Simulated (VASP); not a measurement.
# C in VASP: single point with LDA

Aim: the single point of C with LDA.

Everything below comes from runs of VASP 6.6.1. Logs are shortened: lines on timing, memory, paths and dates and some standing lists are left out, and cuts for length are marked.

### 1 The cell of the first run

The cell holds a slab with vacuum, 2 atoms: a = 2.444 Å, b = 2.444 Å, c = 20.762 Å, α = 90.00°, β = 90.00°, γ = 120.00°.

### 2 Single point, LDA

The input, INCAR:

```
SYSTEM = C
PREC = Accurate
ENCUT = 520
EDIFF = 1E-6
ISMEAR = 0
SIGMA = 0.04
LREAL = .False.
LASPH = .True.
NELM = 120
ALGO = Normal
ISIF = 2
LWAVE = .False.
LCHARG = .True.
LDIPOL = .True.
IDIPOL = 3
DIPOL = 0.5 0.5 0.684
LELF = .True.
LVHAR = .True.
LVACPOTAV = .True.
NBANDS = 11
GGA_COMPAT = .False.
NELMDL = -8
```

The input, KPOINTS:

```
regular mesh
0
Gamma
  15 15 1
  0 0 0
```

The input, POSCAR:

```
C
1.0
    2.4444568706      0.0000000000      0.0000000000
   -1.2222284353      2.1169617484      0.0000000000
    0.0000000000      0.0000000000     20.7621810887
C
2
Direct
    1.0000000000      0.0000000000      0.6837258248
    0.3333333333      0.6666666667      0.6836548567
```

Potentials or basis: VASP PAW LDA potentials, release 64 (C).

Run with:

```console
$ cat potpaw_LDA.64/C/POTCAR > POTCAR
$ mpirun -np 1 vasp_std > vasp.out
```

OUTCAR:

```text
SYSTEM = C
   PREC = Accurate
   ENCUT = 520
   EDIFF = 1E-6
   ISMEAR = 0
   LREAL = .False.
   LASPH = .True.
   NELM = 120
   ISIF = 2
   NELMDL = -8

 ion  position               nearest neighbor table
   1  0.000  0.000  0.684-   2 1.41   2 1.41   2 1.41
   2  0.333  0.667  0.684-   1 1.41   1 1.41   1 1.41

  LATTYP: Found a hexagonal cell.
 ALAT       =     2.4444568706
 C/A-ratio  =     8.4935763598

  Lattice vectors:

 A1 = (   2.4444568706,   0.0000000000,   0.0000000000)
 A2 = (  -1.2222284353,   2.1169617484,   0.0000000000)
 A3 = (   0.0000000000,   0.0000000000,  20.7621810887)

Analysis of symmetry for initial positions (statically):
=====================================================================
 Subroutine PRICEL returns:
 Original cell was already a primitive cell.

 Routine SETGRP: Setting up the symmetry group for a
 hexagonal supercell.

 Subroutine GETGRP returns: Found 12 space group operations
 (whereof  6 operations were pure point group operations)
 out of a pool of 24 trial point group operations.

The static configuration has the point symmetry C_3v.
 The point group associated with its full space group is D_3d.

Analysis of symmetry for dynamics (positions and initial velocities):
=====================================================================
 Subroutine PRICEL returns:
 Original cell was already a primitive cell.

 Routine SETGRP: Setting up the symmetry group for a
 hexagonal supercell.

 Subroutine GETGRP returns: Found 12 space group operations
 (whereof  6 operations were pure point group operations)
 out of a pool of 24 trial point group operations.

The dynamic configuration has the point symmetry C_3v.
 The point group associated with its full space group is D_3d.

 Subroutine INISYM returns: Found 12 space group operations
 (whereof  6 operations are pure point group operations),
 and found     1 'primitive' translations

----------------------------------------------------------------------------------------

                                     Primitive cell

  volume of cell :     107.4406

  direct lattice vectors                    reciprocal lattice vectors
     2.444456871  0.000000000  0.000000000     0.409088830  0.236187546  0.000000000
    -1.222228435  2.116961748  0.000000000     0.000000000  0.472375092  0.000000000
     0.000000000  0.000000000 20.762181089     0.000000000  0.000000000  0.048164497

  length of vectors
     2.444456871  2.444456871 20.762181089     0.472375092  0.472375092  0.048164497

  position of ions in fractional coordinates (direct lattice)
     0.000000000  0.000000000  0.683725825
     0.333333333  0.666666667  0.683654857

[... 92 lines left out ...]
   EFERMI_NEDOS =   21; number of points for ismear=-14 and -15
   IALGO  =     38    algorithm
   IMIX   =      4    mixing-type and parameters
     AMIX     =   0.40;   BMIX     =  1.00
     AMIX_MAG =   1.60;   BMIX_MAG =  1.00
  volume/ion in A,a.u.               =      53.72       362.52
  Fermi-wavevector in a.u.,A,eV,Ry     =   0.688730  1.301510  6.453901  0.474348
  Thomas-Fermi vector in A             =   1.769613
   LORBIT       =      0    0 simple, 1 ext, 2 COOP (PROOUT), +10 PAW based schemes
   GGA     = CA    functional components
   LHFCALC =     F    Hartree Fock is set to
   AEXX    =    0.0000 exact exchange contribution
   IVDW    =     0    specifies the selected vdW correction
   LEPSILON=     F    determine dielectric tensor
   LRPA    =     F    only Hartree local field effects (RPA)
 non-spin polarized calculation
 Gauss-broadening in eV      SIGMA  =   0.04
  energy-cutoff  :      520.00
  volume of cell :      107.44
 maximum number of plane-waves:      2942
   NGX =  9   NGY =  9   NGZ = 77

 dipolmoment           0.000000      0.000000      0.000001 electrons x Angstroem

 number of electron       7.9999998 magnetization

 dipolmoment           0.000000      0.000000     -0.000010 electrons x Angstroem

 Free energy of the ion-electron system (eV)
  ---------------------------------------------------
  ext. energy  EPLUGINS =         0.00000000
  ---------------------------------------------------
  free energy    TOTEN  =       -20.17281245 eV

  energy without entropy =      -20.17241125  energy(sigma->0) =      -20.17261185

 E-fermi :  -2.9826     XC(G=0):  -2.1709

 val. band max:       -2.9825585569   @ k =   0.3333   0.3333   0.0000
 cond. band min:      -2.9825577606   @ k =   0.3333   0.3333   0.0000
 fundamental gap:      0.0000007964
 Fermi energy:        -2.9825581588

 k-point     1 :       0.0000    0.0000    0.0000
  band No.  band energies     occupation
      1     -22.4913      2.00000
      2     -10.8006      2.00000
      3      -6.0104      2.00000
      4      -6.0104      2.00000
      5       0.3487      0.00000
      6       1.3186      0.00000
      7       1.5199      0.00000
      8       2.4273      0.00000
      9       2.8226      0.00000
     10       4.3392      0.00000
     11       4.9284      0.00000
[... 309 lines left out ...]
 k-point    24 :       0.4000    0.2000    0.0000
  band No.  band energies     occupation
      1     -16.5033      2.00000
      2     -15.6978      2.00000
      3     -11.9003      2.00000
      4      -4.5125      2.00000
      5      -1.6858      0.00000
      6       8.1216      0.00000
      7       8.2445      0.00000
      8       9.0704      0.00000
      9       9.2336      0.00000
     10      10.5397      0.00000
     11      10.8888      0.00000

 [... further k-points ...]

------------------------ aborting loop because EDIFF is reached ----------------------------------------

  FORCE on cell =-STRESS in cart. coord.  units (eV):
  Direction    XX          YY          ZZ          XY          YZ          ZX
  --------------------------------------------------------------------------------------
  -------------------------------------------------------------------------------------
  Total        0.1540226      0.1540226     -0.0142917      0.0000000      0.0000000      0.0000000
  in kB        2.2968187      2.2968187     -0.2131214      0.0000000      0.0000000      0.0000000
  external PRESSURE =       1.4601720 kB  Pullay stress =       0.0000000 kB

 VOLUME and BASIS-vectors are now :
 -----------------------------------------------------------------------------
  energy-cutoff  :      520.00
  volume of cell :      107.44
      direct lattice vectors                 reciprocal lattice vectors
     2.444456871  0.000000000  0.000000000     0.409088830  0.236187546  0.000000000
    -1.222228435  2.116961748  0.000000000     0.000000000  0.472375092  0.000000000
     0.000000000  0.000000000 20.762181089     0.000000000  0.000000000  0.048164497

 POSITION                                       TOTAL-FORCE (eV/Angst)
 -----------------------------------------------------------------------------------
      0.00000      0.00000     14.19564         0.000000     -0.000000     -0.026064
     -0.00000      1.41131     14.19417        -0.000000      0.000000      0.026064
 -----------------------------------------------------------------------------------
    total drift:                                0.000000      0.000000     -0.000148

  FREE ENERGIE OF THE ION-ELECTRON SYSTEM (eV)
  ---------------------------------------------------
  free  energy   TOTEN  =       -20.1728124538 eV

  energy  without entropy=      -20.1724112523  energy(sigma->0) =      -20.17261185

 vacuum level on the upper side and lower side of the slab         1.496         1.496
```

OSZICAR:

```text
N       E                     dE             d eps       ncg     rms          rms(c)
DAV:   1     0.485903556634E+02    0.48590E+02   -0.33087E+03   618   0.518E+02
DAV:   2    -0.169230529417E+02   -0.65513E+02   -0.53764E+02   872   0.114E+02
DAV:   3    -0.216680553357E+02   -0.47450E+01   -0.47363E+01   852   0.387E+01
[... 13 lines left out ...]
DAV:  17    -0.201726844744E+02   -0.46561E-03   -0.65371E-05   649   0.284E-02    0.875E-03
DAV:  18    -0.201727922808E+02   -0.10781E-03   -0.81323E-06   687   0.113E-02    0.250E-03
DAV:  19    -0.201728065309E+02   -0.14250E-04   -0.99868E-07   677   0.498E-03    0.300E-03
DAV:  20    -0.201728116096E+02   -0.50787E-05   -0.11491E-07   668   0.175E-03    0.839E-04
DAV:  21    -0.201728124538E+02   -0.84417E-06   -0.26474E-08   749   0.667E-04
   1 F= -.20172812E+02 E0= -.20172612E+02  d E =-.401201E-03
```

stdout:

```text
POSCAR found type information on POSCAR C
 POSCAR found :  1 types and       2 ions
 scaLAPACK will be used
 LDA part: xc-table for (Slater(with rela. corr.)+CA(PZ))
 , standard interpolation
 POSCAR, INCAR and KPOINTS ok, starting setup
 FFT: planning ... GRIDC
 FFT: planning ... GRID_SOFT
 FFT: planning ... GRID
 WAVECAR not read
 entering main loop
 -----------------------------------------------------------------------------
|                                                                             |
|           W    W    AA    RRRRR   N    N  II  N    N   GGGG   !!!           |
|           W    W   A  A   R    R  NN   N  II  NN   N  G    G  !!!           |
|           W    W  A    A  R    R  N N  N  II  N N  N  G       !!!           |
|           W WW W  AAAAAA  RRRRR   N  N N  II  N  N N  G  GGG   !            |
|           WW  WW  A    A  R   R   N   NN  II  N   NN  G    G                |
|           W    W  A    A  R    R  N    N  II  N    N   GGGG   !!!           |
|                                                                             |
|     Did not find any points to average over, which means that no vacuum     |
|     field-free region was found. Please increase the size of  your cell     |
|     in the dimension of the dipole correction to obtain accurate            |
|     workfunction values.                                                    |
|                                                                             |
 -----------------------------------------------------------------------------
```

Wall time 47 s (1 thread of Intel Xeon 8259CL, shared host); peak memory 0.18 GiB.

Results:

```
Free energy            : -20.1728 eV
Largest force          : 0.026 eV/Å
Band gap on the k mesh : zero (filled and empty bands touch)
```

Forces in eV/Å, atoms in the order of the input:
```
C    0.000  0.000 -0.026
C    0.000  0.000  0.026
```
